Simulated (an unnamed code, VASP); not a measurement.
**One calculation of Al4Ni3Pd, two programs**

INCAR

```
PREC = Accurate
ENCUT = 600
EDIFF = 1E-7
ISMEAR = 0
SIGMA = 0.1
LREAL = F
LASPH = T
NELM = 60
ALGO = Fast
ISIF = 3
LWAVE = F
LCHARG = F
GGA = PE
IBRION = 2
NSW = 100
EDIFFG = -0.01
```

The input KPOINTS:

```
Automatic mesh
0
Gamma
  10 10 10
```

Contents of POSCAR:

```
Al4Ni3Pd
1.0
   -2.9468547000      2.9468547000      2.9468547000
    2.9468547000     -2.9468547000      2.9468547000
    2.9468547000      2.9468547000     -2.9468547000
Al Ni Pd
4 3 1
Direct
    0.5000000000      0.0000000000      0.0000000000
    0.0000000000      0.0000000000      0.5000000000
    0.5000000000      0.5000000000      0.5000000000
    0.0000000000      0.5000000000      0.0000000000
    0.0000000000      0.5000000000      0.5000000000
    0.5000000000      0.5000000000      0.0000000000
    0.5000000000      0.0000000000      0.5000000000
    0.0000000000      0.0000000000      0.0000000000
```

Input for the unnamed code:

```yaml
crystal:
  lattice:
    - [-2.9468547, 2.9468547, 2.9468547]
    - [2.9468547, -2.9468547, 2.9468547]
    - [2.9468547, 2.9468547, -2.9468547]
  atoms:
    - { symbol: Al, position: [0.5, 0.0, 0.0] }
    - { symbol: Al, position: [0.0, 0.0, 0.5] }
    - { symbol: Al, position: [0.5, 0.5, 0.5] }
    - { symbol: Al, position: [0.0, 0.5, 0.0] }
    - { symbol: Ni, position: [0.0, 0.5, 0.5] }
    - { symbol: Ni, position: [0.5, 0.5, 0.0] }
    - { symbol: Ni, position: [0.5, 0.0, 0.5] }
    - { symbol: Pd, position: [0.0, 0.0, 0.0] }
basis:
  ecutwfc: 420
kpoints:
  mp_grid: { grid: [10, 10, 10] }
hamiltonian:
  xc: pbe
scf:
  occupations: { method: gaussian, width: 0.1 }
output:
  forces: true
  stress: true
  eigenvalues: true
  write_density: true
  write_potential: true
  elf: true
  volumetric_format: npy
relax:
  adjacent_minimum: "off"
  f_tol: 0.01
  max_steps: 80
  cell: { stress_tol: 0.05 }
```

Alike in both runs: task relaxation of cell and atoms; functional PBE; k mesh 10 × 10 × 10; occupations gaussian, width 0.1 eV; no spin polarisation.

```csv
,VASP,unnamed code
version,VASP 6.6.1,unnamed code
potentials or method,"VASP PAW PBE potentials, release 64 (Al, Ni, Pd)","scalar-relativistic, plane waves, PAW"
plane-wave cutoff (eV),600,420
valence electrons in the cell,52,84
```

```csv
,VASP,unnamed code,unnamed code less VASP
"gap on the k mesh at the Fermi level, each at its own relaxed structure (eV)",none,none,-
relaxed volume (Å³/atom),12.80,12.80,0.000
relaxed length of the cell vector where the two differ most in proportion (Å),5.104,5.104,0.0000
```

A gap of «none» marks a metal or a gap that the smearing closes. VASP's potentials hold 52 valence electrons a cell and the unnamed code's 84, so a difference there can come from the potentials and not from the codes.

Noted on VASP's run: the relaxation stopped at its first step, so nothing moved.

Cost of the runs:

|  | unnamed code | VASP |
| --- | --- | --- |
| wall time | 9.1 s | not given |
| run on | 4 threads | 1 core |
| processor | Arm Neoverse V1 | Intel Xeon Platinum 8259CL (Skylake/Cascade Lake) |
| launch command | `dft run input.yaml --threads 4 --pin off --max-ram 8192MiB --backend cpu --events-out ev --progress --plain --runs-dir out` | `mpirun -np 1 vasp_std > vasp.out` |

Each time is that of a single run on a host shared with other jobs, which can slow it. The unnamed code's time covers its whole relaxation, of 2 steps. The unnamed code was a development build.
